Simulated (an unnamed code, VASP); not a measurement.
# Two plane-wave programs on InOs

```xyz
2
Lattice="1.4984 0.8651 4.4684 -1.4984 0.8651 4.4684 0.0000 -1.7302 4.4684" Properties=species:S:1:pos:R:3 pbc="T T T"
In    0.0000    0.0000   10.0539
Os    0.0000    0.0000    3.3513
```

Change from the starting cell: species swapped into the SbAs type (R3m, No. 160).

Alike in both runs: functional PBE; k mesh 6 × 6 × 6; occupations gaussian, width 0.1 eV; no spin polarisation.

The unnamed code relaxed the structure, and its values are those at the end. VASP's run is a single point on that final structure, the one shown.

```csv
,VASP,unnamed code
version,VASP 6.6.1,unnamed code
potentials or method,"VASP PAW PBE potentials, release 64 (In_d, Os), cutoff 520 eV","scalar-relativistic, plane waves, PAW"
valence electrons in the cell,21,29
```

|  | VASP | unnamed code | unnamed code less VASP |
| --- | --- | --- | --- |
| gap on the k mesh at the Fermi level (eV) | none | none | - |
| pressure (GPa) | -0.2 | -0.1 | +0.11 |

A gap of «none» marks a metal or a gap that the smearing closes. VASP's potentials hold 21 valence electrons a cell and the unnamed code's 29, so a difference there can come from the potentials and not from the codes.

The k mesh is coarse, so the values compare programs but aren't converged. Spin-orbit coupling is off throughout.

Run times:

|  | unnamed code | VASP |
| --- | --- | --- |
| wall time | 21 s | not given |
| run on | 1 thread | 1 core |
| processor | Intel Xeon Platinum 8488C (Sapphire Rapids) | Intel Xeon 6975P-C (Granite Rapids) |
| launch command | `dft run input.yaml --threads 1 --pin off --max-ram 2560MiB --backend cpu --events-out ev --progress --plain --runs-dir out` | `mpirun -np 1 vasp_std > vasp.out` |

Each run was timed once on a host shared with other jobs, which can slow it. The unnamed code's time covers its whole relaxation, of 14 steps. The unnamed code was a development build. These times show the scale of the cost.
